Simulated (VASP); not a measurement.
Al, 4 atoms in the cell. The cell holds a slab with vacuum, 4 atoms: a = 2.898 Å, b = 2.898 Å, c = 27.884 Å, α = 90.00°, β = 90.00°, γ = 120.00°. 

```yaml
Program: VASP 6.6.1
Task: single point
Functional: PBEsol
Potentials_or_basis: VASP PAW PBE potentials, release 64 (Al)
Cutoff: 400 eV
k_mesh: 15 × 15 × 1
Occupations: methfessel-paxton, width 0.1 eV
Spin: no spin polarisation
Dipole_correction: yes
Further_INCAR_settings: ALGO = Normal; EDIFF = 1e-06; NBANDS = 14; NELMDL = -8
```

Potentials or basis: VASP PAW PBE potentials, release 64 (Al).

Launch:

```sh
$ cat potpaw_PBE.64/Al/POTCAR > POTCAR
$ mpirun -np 1 vasp_std > vasp.out
```

Hardware: 1 thread of Intel(R) Xeon(R) Processor (Emerald Rapids), with other jobs on the host.

Task: Estimate the wall time of this run.

Result: Wall time 3.5 min on 1 thread of Intel(R) Xeon(R) Processor (Emerald Rapids), on a shared host, peak memory 0.26 GiB. Counts: scf iterations 27, k points 27.
